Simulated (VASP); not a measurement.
# H4C16Cl3 in VASP: a series of runs

H4C16Cl3 is run at these levels: PBEsol; tasks: single point.

All numbers are computed with VASP 6.6.1; they aren't measurements. Logs are shortened: lines on timing, memory, paths and dates and some standing lists are left out, and cuts for length are marked.

## (1) The cell of the first run

The cell holds a slab with vacuum, 23 atoms: a = 5.049 Å, b = 5.049 Å, c = 18.486 Å, α = 90.00°, β = 90.00°, γ = 60.00°.

## (2) Single point, PBEsol

INCAR reads:

```
SYSTEM = H4C16Cl3
ALGO     = Normal         ! electronic algorithm
EDIFF    = 1E-6           ! SCF threshold, eV
ENCUT    = 520            ! plane-wave cutoff, eV
GGA      = PS             ! functional
GGA_COMPAT= .FALSE.      
ISIF     = 2              ! what is computed and relaxed
ISMEAR   = -1             ! smearing method
LASPH    = .TRUE.         ! aspherical terms in the spheres
LCHARG   = .FALSE.        ! write CHGCAR
LREAL    = .FALSE.        ! projectors in reciprocal space
LWAVE    = .FALSE.        ! write WAVECAR
NBANDS   = 62             ! bands
NELM     = 120            ! most SCF steps
NELMDL   = -8           
PREC     = Accurate       ! precision mode
SIGMA    = 0.05           ! smearing width, eV
```

KPOINTS reads:

```
k-points
0
G
  3 3 1
  0 0 0
```

POSCAR reads:

```
H4C16Cl3
1.0
    5.0487420000      0.0000000000      0.0000000000
    2.5243710000      4.3723390000      0.0000000000
    0.0000000000      0.0000000000     18.4864260000
H C Cl
4 16 3
Direct
    0.1666721879      0.1666613682      0.0540937442
    0.6666779319      0.1666613682      0.0540937442
    0.1666715721      0.6666683439      0.0540937442
    0.6666575092      0.6666683439      0.0540937442
    0.1666721879      0.1666613682      0.1135968629
    0.6666779319      0.1666613682      0.1135968629
    0.1666715721      0.6666683439      0.1135968629
    0.6666575092      0.6666683439      0.1135968629
   -0.1666613682      0.3333227364      0.1414713693
    0.3333443758      0.3333227364      0.1414713693
   -0.1666619840      0.8333297121      0.1414713693
    0.3333437600      0.8333297121      0.1414713693
   -0.1575949320      0.3265986466      0.2266149228
    0.3287697840      0.3414419605      0.2263769103
   -0.1655318035      0.8424781336      0.2267177009
    0.3257163970      0.8358683990      0.2258576103
    0.0006147176      0.0042768870      0.2493397047
    0.5001574111      0.0018754264      0.2503242109
   -0.0000904580      0.4998697493      0.2506812296
    0.5003232842      0.5069369049      0.2505946796
    0.4923731014      0.0168102245      0.3462973319
   -0.0039444072      0.5142327711      0.3474657568
    0.5003719726      0.5112366630      0.3473846162
```

Potentials or basis: VASP PAW PBE potentials, release 64 (H, C, Cl).

Launch:

```bash
$ cat potpaw_PBE.64/H/POTCAR potpaw_PBE.64/C/POTCAR potpaw_PBE.64/Cl/POTCAR > POTCAR
$ mpirun -np 1 vasp_std > vasp.out
```

OUTCAR:

```text
SYSTEM = H4C16Cl3
   EDIFF = 1E-6
   ENCUT = 520
   GGA = PS
   ISIF = 2
   ISMEAR = -1
   LASPH = .TRUE.
   LREAL = .FALSE.
   NELM = 120
   NELMDL = -8
   PREC = Accurate

 ion  position               nearest neighbor table
   1  0.167  0.167  0.054-   5 1.10
   2  0.667  0.167  0.054-   6 1.10
   3  0.167  0.667  0.054-   7 1.10
   4  0.667  0.667  0.054-   8 1.10
   5  0.167  0.167  0.114-   1 1.10  12 1.55   9 1.55  10 1.55
   6  0.667  0.167  0.114-   2 1.10   9 1.55  11 1.55  10 1.55
   7  0.167  0.667  0.114-   3 1.10  11 1.55  12 1.55  10 1.55
   8  0.667  0.667  0.114-   4 1.10  12 1.55  11 1.55   9 1.55
   9  0.833  0.333  0.141-   6 1.55   5 1.55   8 1.55  13 1.57
  10  0.333  0.333  0.141-   6 1.55   5 1.55   7 1.55  14 1.57
  11  0.833  0.833  0.141-   6 1.55   7 1.55   8 1.55  15 1.58
  12  0.333  0.833  0.141-   8 1.55   5 1.55   7 1.55  16 1.56
  13  0.842  0.327  0.227-  17 1.47  19 1.51  20 1.56   9 1.57
  14  0.329  0.341  0.226-  19 1.51  20 1.54  18 1.55  10 1.57
  15  0.834  0.842  0.227-  17 1.49  18 1.53  19 1.56  11 1.58
  16  0.326  0.836  0.226-  17 1.49  20 1.51  18 1.56  12 1.56
  17  0.001  0.004  0.249-  13 1.47  16 1.49  15 1.49
  18  0.500  0.002  0.250-  15 1.53  14 1.55  16 1.56  21 1.78
  19  1.000  0.500  0.251-  14 1.51  13 1.51  15 1.56  22 1.79
  20  0.500  0.507  0.251-  16 1.51  14 1.54  13 1.56  23 1.79
  21  0.492  0.017  0.346-  18 1.78  22 2.51  23 2.52  23 2.53  22 2.54
  22  0.996  0.514  0.347-  19 1.79  21 2.51  23 2.51  23 2.54  21 2.54
  23  0.500  0.511  0.347-  20 1.79  22 2.51  21 2.52  21 2.53  22 2.54

  LATTYP: Found a hexagonal cell.
 ALAT       =     5.0487421480
 C/A-ratio  =     3.6615904434

  Lattice vectors:

 A1 = (  -2.5243710000,  -4.3723390000,   0.0000000000)
 A2 = (   5.0487420000,   0.0000000000,   0.0000000000)
 A3 = (   0.0000000000,   0.0000000000,  18.4864260000)

Analysis of symmetry for initial positions (statically):
=====================================================================
 Subroutine PRICEL returns:
 Original cell was already a primitive cell.

 Routine SETGRP: Setting up the symmetry group for a
 hexagonal supercell.

 Subroutine GETGRP returns: Found  1 space group operations
 (whereof  1 operations were pure point group operations)
 out of a pool of 24 trial point group operations.

The static configuration has the point symmetry C_1 .

Analysis of symmetry for dynamics (positions and initial velocities):
=====================================================================
 Subroutine PRICEL returns:
 Original cell was already a primitive cell.

 Routine SETGRP: Setting up the symmetry group for a
 hexagonal supercell.

 Subroutine GETGRP returns: Found  1 space group operations
 (whereof  1 operations were pure point group operations)
 out of a pool of 24 trial point group operations.

The dynamic configuration has the point symmetry C_1 .

 Subroutine INISYM returns: Found  1 space group operations
 (whereof  1 operations are pure point group operations),
 and found     1 'primitive' translations

----------------------------------------------------------------------------------------

                                     Primitive cell

  volume of cell :     408.0844

  direct lattice vectors                    reciprocal lattice vectors
     5.048742000  0.000000000  0.000000000     0.198069143 -0.114355268  0.000000000
     2.524371000  4.372339000  0.000000000     0.000000000  0.228710537  0.000000000
     0.000000000  0.000000000 18.486426000     0.000000000  0.000000000  0.054093744

  length of vectors
     5.048742000  5.048742148 18.486426000     0.228710544  0.228710537  0.054093744

  position of ions in fractional coordinates (direct lattice)
     0.166672188  0.166661368  0.054093744
     0.666677932  0.166661368  0.054093744
     0.166671572  0.666668344  0.054093744
     0.666657509  0.666668344  0.054093744
     0.166672188  0.166661368  0.113596863
     0.666677932  0.166661368  0.113596863
[... 15 lines left out ...]
     0.996055593  0.514232771  0.347465757
     0.500371973  0.511236663  0.347384616

  ion indices of the primitive-cell ions
   primitive index   ion index
                 1           1
                 2           2
                 3           3
                 4           4
                 5           5
                 6           6
[... 15 lines left out ...]
                22          22
                23          23

----------------------------------------------------------------------------------------

 KPOINTS: k-points

Automatic generation of k-mesh.
 Grid dimensions read from file:
 generate k-points for:    3    3    1

 Generating k-lattice:

  Cartesian coordinates                     Fractional coordinates (reciprocal lattice)
     0.066023048 -0.038118423  0.000000000     0.333333333  0.000000000  0.000000000
     0.000000000  0.076236846  0.000000000     0.000000000  0.333333333  0.000000000
     0.000000000  0.000000000  0.054093744     0.000000000  0.000000000  1.000000000

  Length of vectors
     0.076236848  0.076236846  0.054093744

  Shift w.r.t. Gamma in fractional coordinates (k-lattice)
     0.000000000  0.000000000  0.000000000

 Subroutine IBZKPT returns following result:
 ===========================================

 Found      5 irreducible k-points:

 Following reciprocal coordinates:
            Coordinates               Weight
  0.000000  0.000000  0.000000      1.000000
  0.333333  0.000000  0.000000      2.000000
  0.333333  0.333333  0.000000      2.000000
  0.000000  0.333333  0.000000      2.000000
 -0.333333  0.333333  0.000000      2.000000
   k-points           NKPTS =      5   k-points in BZ     NKDIM =      5   number of bands    NBANDS=     62
   number of dos      NEDOS =    301   number of ions     NIONS =     23
   total plane-waves  NPLWV = 224000
   dimension x,y,z NGX =    40 NGY =   40 NGZ =  140
   dimension x,y,z NGXF=    80 NGYF=   80 NGZF=  280
   ions per type =               4  16   3
   NGX,Y,Z   is equivalent  to a cutoff of  13.17, 13.17, 12.59 a.u.
   NGXF,Y,Z  is equivalent  to a cutoff of  26.34, 26.34, 25.18 a.u.
 SYSTEM =  H4C16Cl3
   PREC   = accura    normal or accurate (medium, high low for compatibility)
   ISTART =      0    job   : 0-new  1-cont  2-samecut
   ICHARG =      2    charge: 1-file 2-atom 10-const
   ISPIN  =      1    spin polarized calculation?
   LNONCOLLINEAR =      F non collinear calculations
   LSORBIT =      F    spin-orbit coupling
   LASPH  =      T    aspherical Exc in radial PAW
   ENCUT  =  520.0 eV  38.22 Ry    6.18 a.u.   9.39  9.39 34.37*2*pi/ulx,y,z
   NELM   =    120;   NELMIN=  2; NELMDL= -8     # of ELM steps
   EDIFF  = 0.1E-05   stopping-criterion for ELM
   LREAL  =      F    real-space projection
   EDIFFG = 0.1E-04   stopping-criterion for IOM
   NSW    =      0    number of steps for IOM
   IBRION =     -1    ionic relax: 0-MD 1-quasi-New 2-CG
   NFREE  =      0    steps in history (QN), initial steepest desc. (CG)
   ISIF   =      2    stress and relaxation
   ISYM   =      2    0-nonsym 1-usesym 2-fastsym
   POTIM  = 0.5000    time-step for ionic-motion
   TEBEG  =    0.0;   TEEND  =   0.0 temperature during run
   PSTRESS=    0.0 pullay stress
   NELECT =      89.0000    total number of electrons
   NUPDOWN=      -1.0000    fix difference up-down
   EMIN   =  10.00;   EMAX   =-10.00  energy-range for DOS
   EFERMI =   0.00;   METHOD = LEGACY
   ISMEAR =    -1;   SIGMA  =   0.05  broadening in eV -4-tet -1-fermi 0-gaus
   EFERMI_NEDOS =   21; number of points for ismear=-14 and -15
   IALGO  =     38    algorithm
   IMIX   =      4    mixing-type and parameters
     AMIX     =   0.40;   BMIX     =  1.00
     AMIX_MAG =   1.60;   BMIX_MAG =  1.00
  volume/ion in A,a.u.               =      17.74       119.73
  Fermi-wavevector in a.u.,A,eV,Ry     =   0.985420  1.862174 13.211981  0.971053
  Thomas-Fermi vector in A             =   2.116726
   LORBIT       =      0    0 simple, 1 ext, 2 COOP (PROOUT), +10 PAW based schemes
   GGA     = PS    functional components
   LHFCALC =     F    Hartree Fock is set to
   AEXX    =    0.0000 exact exchange contribution
   IVDW    =     0    specifies the selected vdW correction
   LEPSILON=     F    determine dielectric tensor
   LRPA    =     F    only Hartree local field effects (RPA)
 non-spin polarized calculation
  energy-cutoff  :      520.00
  volume of cell :      408.08
 maximum number of plane-waves:     11049
 NGX is ok and might be reduce to    40
   NGX = 19   NGY = 19   NGZ = 69

 number of electron      89.0000000 magnetization

 Free energy of the ion-electron system (eV)
  ---------------------------------------------------
  ext. energy  EPLUGINS =         0.00000000
  ---------------------------------------------------
  free energy    TOTEN  =      -167.50944365 eV

  energy without entropy =     -167.45675397  energy(sigma->0) =     -167.48309881

 E-fermi :   1.7381     XC(G=0):  -5.3176

 val. band max:        1.6717242895   @ k =   0.3333   0.3333   0.0000
 cond. band min:       1.7791650880   @ k =  -0.3333   0.3333   0.0000
 fundamental gap:      0.1074407986
 Fermi energy:         1.7381400908

 k-point     1 :       0.0000    0.0000    0.0000
  band No.  band energies     occupation
      1     -20.5054      2.00000
      2     -18.6607      2.00000
      3     -16.2912      2.00000
      4     -16.1273      2.00000
      5     -16.1091      2.00000
      6     -14.9379      2.00000
[... 48 lines left out ...]
     55       6.0187      0.00000
     56       6.3575      0.00000

 k-point     2 :       0.3333    0.0000    0.0000
  band No.  band energies     occupation
      1     -19.8715      2.00000
      2     -18.2063      2.00000
      3     -17.7996      2.00000
      4     -16.4625      2.00000
      5     -16.4024      2.00000
      6     -15.7559      2.00000
[... 48 lines left out ...]
     55       6.6851      0.00000
     56       6.9549      0.00000

 k-point     3 :       0.3333    0.3333    0.0000
  band No.  band energies     occupation
      1     -19.8728      2.00000
      2     -18.2150      2.00000
      3     -17.7823      2.00000
      4     -16.4609      2.00000
      5     -16.4184      2.00000
      6     -15.7561      2.00000
[... 48 lines left out ...]
     55       6.7199      0.00000
     56       6.9533      0.00000

 k-point     4 :       0.0000    0.3333    0.0000
  band No.  band energies     occupation
      1     -19.8725      2.00000
      2     -18.1923      2.00000
      3     -17.8034      2.00000
      4     -16.4586      2.00000
      5     -16.4251      2.00000
      6     -15.7733      2.00000
[... 48 lines left out ...]
     55       6.7073      0.00000
     56       6.9486      0.00000

 k-point     5 :      -0.3333    0.3333    0.0000
  band No.  band energies     occupation
      1     -18.8836      2.00000
      2     -18.7182      2.00000
      3     -18.0970      2.00000
      4     -17.0580      2.00000
      5     -16.9545      2.00000
      6     -16.1413      2.00000
[... 48 lines left out ...]
     55       7.1690      0.00000
     56       7.2741      0.00000
 [bands above 56 left out]

------------------------ aborting loop because EDIFF is reached ----------------------------------------

  FORCE on cell =-STRESS in cart. coord.  units (eV):
  Direction    XX          YY          ZZ          XY          YZ          ZX
  --------------------------------------------------------------------------------------
  -------------------------------------------------------------------------------------
  Total       15.1814881     15.4740263      1.8494793     -0.0893540     -1.7308376     -0.7904879
  in kB       59.6039393     60.7524715      7.2612285     -0.3508122     -6.7954299     -3.1035294
  external PRESSURE =      42.5392131 kB  Pullay stress =       0.0000000 kB

 VOLUME and BASIS-vectors are now :
 -----------------------------------------------------------------------------
  energy-cutoff  :      520.00
  volume of cell :      408.08
      direct lattice vectors                 reciprocal lattice vectors
     5.048742000  0.000000000  0.000000000     0.198069143 -0.114355268  0.000000000
     2.524371000  4.372339000  0.000000000     0.000000000  0.228710537  0.000000000
     0.000000000  0.000000000 18.486426000     0.000000000  0.000000000  0.054093744

 POSITION                                       TOTAL-FORCE (eV/Angst)
 -----------------------------------------------------------------------------------
      1.26220      0.72870      1.00000         0.040185      0.008868     -0.309118
      3.78660      0.72870      1.00000        -0.020440      0.040128     -0.309373
      2.52440      2.91490      1.00000        -0.005949     -0.007000     -0.319921
      5.04870      2.91490      1.00000         0.002707      0.006653     -0.482534
      1.26220      0.72870      2.10000        -0.080859     -0.035908      1.514934
      3.78660      0.72870      2.10000         0.083870     -0.043660      1.621528
[... 15 lines left out ...]
      6.32694      2.24840      6.42340         0.122465      0.070697      0.301941
      3.81680      2.23530      6.42190        -0.192957      0.003874      0.212749
 -----------------------------------------------------------------------------------
    total drift:                               -0.000024      0.000148      0.001165

  FREE ENERGIE OF THE ION-ELECTRON SYSTEM (eV)
  ---------------------------------------------------
  free  energy   TOTEN  =      -167.5094436512 eV

  energy  without entropy=     -167.4567539722  energy(sigma->0) =     -167.48309881
```

It took 11 min on 1 thread of Intel Xeon 8259CL, shared host; peak memory 0.56 GiB.

What came out:

```
Free energy            : -167.5094 eV
Largest force          : 1.624 eV/Å
Band gap on the k mesh : zero (an odd number of electrons rules out a gap without spin polarisation)
```

Forces on the atoms (eV/Å):
```
H    0.040  0.009 -0.309
H   -0.020  0.040 -0.309
H   -0.006 -0.007 -0.320
H    0.003  0.007 -0.483
C   -0.081 -0.036  1.515
C    0.084 -0.044  1.622
C   -0.023  0.098  1.415
C    0.019 -0.003  1.206
C    0.198  0.410 -1.098
C   -0.014  0.292 -0.880
C   -0.274 -0.021 -0.990
C    0.260 -0.208 -1.218
C   -0.989  0.656 -0.872
C    0.595 -1.059 -0.971
C   -0.053 -0.619 -0.950
C    0.836  0.756 -0.516
C   -0.356 -0.644  0.653
C   -0.184  0.244  0.430
C    0.126  1.205  0.609
C   -0.041 -0.686  0.574
Cl  -0.049 -0.465  0.377
Cl   0.122  0.071  0.302
Cl  -0.193  0.004  0.213
```

Levels at points of the mesh, in eV from the Fermi level:
```
           k point  band 42  band 43  band 44  band 45  band 46  band 47  band 48  band 49
(0.00, 0.00, 0.00)    -0.89    -0.79     0.14     0.15     0.96     1.94     2.77     2.90
```

Caveat: the k points lie up to 0.48 Å⁻¹ apart, too coarse for converged energies and pressures of a metal; there is no dipole correction, which matters where the two faces differ; the PAW data sets were made with another functional, which shifts forces and pressure a little; an odd number of electrons without spin polarisation forces a metal; a magnetic or distorted state may lie lower.

(Part 1 of 2 ends here.)

The gap in the log of VASP goes by the Fermi energy; the results here count the filled bands.